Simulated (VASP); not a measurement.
Runs of VASP 6.6.1 on C. The structure is that of space group Fd-3m (No. 227), or close to it. The cells are those of the table. 

```csv
task,cell,k mesh,gap on the mesh (eV),pressure (GPa)
relaxation of cell and atoms,"relaxed to 4 GPa from a = 2.522 Å, angles 60.0°, 2 atoms",12 × 12 × 12,4.17,4.0
single point,"a = 2.525 Å, angles 60.0°, 2 atoms",18 × 18 × 18,(a),0.0
single point,"a = 2.514 Å, angles 60.0°, 2 atoms",18 × 18 × 18,4.17,6.0
single point,"a = 2.511 Å, angles 60.0°, 2 atoms",18 × 18 × 18,4.18,8.0
relaxation of cell and atoms,"relaxed to 6 GPa from a = 2.518 Å, angles 60.0°, 2 atoms",18 × 18 × 18,4.17,6.0
```

Alike in all rows: level PBE; potentials or basis VASP PAW PBE potentials, release 64 (C); no spin polarisation; cutoff (eV) 600; smearing gaussian 0.02 eV.

Q: Fill in the values left out.

A: (a) 4.14.

Caveats: the cell is relaxed towards a set pressure, so the run minimises the enthalpy, not the energy (at least some runs); the cell stands under pressure (at least some runs).

A k mesh can miss the band edges.

Wall time of the runs with 2 atoms in the input: PBE cell relaxation (2 runs), 7.5 to 16 s each; PBE single point (3 runs), 14 to 17 s each. They ran on one MPI rank of Intel Xeon 8481C. Launch command: `mpirun -np 1 vasp_std > vasp.out`. This isn't a like-for-like benchmark. The hosts were shared with other jobs, which can slow a run.
